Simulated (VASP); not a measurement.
Si3Ge:

```
Si Ge
1.0
     0.01242    3.88757    0.02262
    -0.00141    0.03198    5.56241
     7.95195    0.02484   -0.00200
Si Ge
6 2
Direct
  0.51194 0.48044 0.22646
  0.53473 0.46665 0.72681
  0.97686 0.76454 0.26720
  0.95858 0.72677 0.76988
  0.45637 0.25247 0.49392
  0.46826 0.24462 0.99367
  0.06666 0.03397 0.03628
  0.02660 0.03054 0.48578
```

| Property | Result |
| --- | --- |
| Program | VASP 6.6.1 |
| Task | relaxation of cell and atoms |
| Functional | PBE |
| Potentials or basis | VASP PAW PBE potentials, release 64 (Si, Ge_d) |
| Cutoff | 600 eV |
| k mesh | 4 × 4 × 2 |
| Occupations | gaussian, width 0.1 eV |
| Spin | no spin polarisation |

At the start: pressure 4.1 GPa; volume 21.49 Å³/atom.

Question: Where does the relaxation end?

Answer: Over 22 steps the energy falls by 505.5 meV/atom and the volume is 21.17 Å³/atom (-1.5 %); space group P1 (No. 1, to 0.1 Å) before, P-4m2 (No. 115, to 0.1 Å).

The path:
```
step  energy change (eV)  largest force (eV/Å)  pressure (GPa)  volume (Å³)
   1              0.0000                8.5412            4.14       171.95
   2             -1.4960                3.1647           -0.87       185.03
   3             -2.7118                2.2709           -2.81       178.53
   4             -2.7159                2.2888           -2.77       178.33
   5             -3.6131                1.4332           -0.70       171.23
   6             -3.6473                1.4358            0.05       169.66
   7             -3.9009                0.8587            0.87       167.28
   8             -3.9180                0.7507            0.57       167.79
   9             -3.9687                0.3794           -0.10       169.22
  10             -3.9694                0.3355           -0.23       169.44
  11             -3.9948                0.2809           -0.15       169.34
  12             -3.9982                0.2958           -0.08       169.29
  13             -4.0154                0.1804            0.14       168.96
  14             -4.0200                0.2410            0.30       168.71
  15             -4.0322                0.2458           -0.07       169.58
  16             -4.0327                0.2702           -0.19       169.80
  17             -4.0407                0.1109           -0.12       169.68
  18             -4.0411                0.1175           -0.10       169.64
  19             -4.0431                0.0703            0.11       169.18
  20             -4.0432                0.0628            0.06       169.27
  21             -4.0437                0.0319            0.01       169.41
  22             -4.0438                0.0165            0.07       169.38
```

Final structure:
```yaml
crystal:
  lattice:
    - [0.00074, 3.93291, -0.00068]
    - [0.00041, 0.00231, 5.47474]
    - [7.86635, 0.00172, -0.00114]
  atoms:
    - { symbol: Si, position: [0.49980, 0.49977, 0.24989] }
    - { symbol: Si, position: [0.50000, 0.50026, 0.74993] }
    - { symbol: Si, position: [0.99978, 0.74380, 0.25009] }
    - { symbol: Si, position: [0.00011, 0.74423, 0.75002] }
    - { symbol: Si, position: [0.49953, 0.25603, 0.50001] }
    - { symbol: Si, position: [0.50076, 0.25602, 0.99984] }
    - { symbol: Ge, position: [0.00066, 0.99990, 0.00016] }
    - { symbol: Ge, position: [0.99936, 0.00000, 0.50008] }
```

The PBE cell relaxation behind this (8 atoms in its input) took 33 min on one MPI rank of Intel Xeon 6975P-C (Granite Rapids). The command was `mpirun -np 1 vasp_std > vasp.out`. The host was shared with other jobs, which can slow a run.
